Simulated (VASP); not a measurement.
TiS2: single point with PBE+D3(BJ)

System: TiS2, a slab with vacuum.

```
CELL_PARAMETERS angstrom
3.36850 0.00000 0.00000
-1.68425 2.91724 0.00000
0.00000 0.00000 20.86496
ATOMIC_POSITIONS crystal
S 0.20825 0.41650 0.43135
S 0.54158 0.08316 0.56865
Ti 0.87449 0.74898 0.50000
```

- Program: VASP 6.6.1
- Task: single point
- Functional: PBE
- Dispersion: D3(BJ)
- Potentials or basis: VASP PAW PBE potentials, release 64 (S, Ti_sv)
- Cutoff: 400 eV
- k mesh: 9 × 9 × 1
- Occupations: gaussian, width 0.05 eV
- Spin: no spin polarisation

The largest force is 0.038 eV/Å, the band gap on the k mesh is zero (bands 12 and 13 overlap by 0.05 eV) and the dispersion energy per atom is -0.278 eV.

Forces on the atoms (eV/Å):
```
S    0.000 -0.004 -0.037
S    0.000 -0.004  0.037
Ti   0.000  0.009  0.000
```

Levels at points of the mesh, in eV from the Fermi level:
| k point | band 8 | band 9 | band 10 | band 11 | band 12 | band 13 | band 14 | band 15 | band 16 | band 17 |
| --- | --- | --- | --- | --- | --- | --- | --- | --- | --- | --- |
| (0.00, 0.00, 0.00) | -2.74 | -2.74 | -1.55 | 0.07 | 0.07 | 0.47 | 0.47 | 1.03 | 3.66 | 3.66 |

It took 3.3 min on 1 thread of Intel Xeon 8259CL, with other jobs on the host, peak memory 0.3 GiB.
